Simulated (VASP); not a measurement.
Wanted: the native input for a VASP 6.6.1 run.

- Task: single point
- Functional: PBE
- Potentials or basis: VASP PAW PBE potentials, release 64 (In_d, Ga_d, O)
- Cutoff: 600 eV
- k mesh: 4 × 4 × 4
- Occupations: gaussian, width 0.15 eV
- Spin: no spin polarisation
- Dipole correction: no
- Further INCAR settings: ALGO = Normal; EDIFF = 1e-06; NBANDS = 23

The structure of InGaO lies in POSCAR:

```
InGaO
1.0
    3.4884221642      0.0000000000      0.0000000000
   -1.7442110821      3.0210622134      0.0000000000
    0.0000000000      0.0000000000      5.6166188226
In Ga O
1 1 1
Direct
    0.6666666667      0.3333333333      0.0000000000
    0.3333333333      0.6666666667      0.5000000000
    0.0000000000      0.0000000000      0.5000000000
```

The cell was generated, and may not be a known phase.

These files were run (other wordings do the same):

INCAR

```
ALGO = Normal
EDIFF = 1E-6
ENCUT = 600
GGA = PE
GGA_COMPAT = F
ISIF = 2
ISMEAR = 0
LASPH = T
LCHARG = F
LREAL = F
LWAVE = F
NBANDS = 23
NELM = 120
PREC = Accurate
SIGMA = 0.15
```

KPOINTS

```
k-points
0
Gamma
  4 4 4
```

Potentials or basis: VASP PAW PBE potentials, release 64 (In_d, Ga_d, O).

Run with:

```bash
$ cat potpaw_PBE.64/In_d/POTCAR potpaw_PBE.64/Ga_d/POTCAR potpaw_PBE.64/O/POTCAR > POTCAR
$ mpirun -np 1 vasp_std > vasp.out
```

It gave:

```yaml
Pressure: 0.5 GPa
Band_gap_on_the_k_mesh: 0.01 eV (least direct gap 0.56 eV)
```

Caveat: the k points lie up to 0.52 Å⁻¹ apart; spin-orbit coupling is left out, which moves the levels of the heavy elements.

Wall time 20 s on 1 thread of Intel Xeon 8481C, on a shared host, peak memory 0.19 GiB.
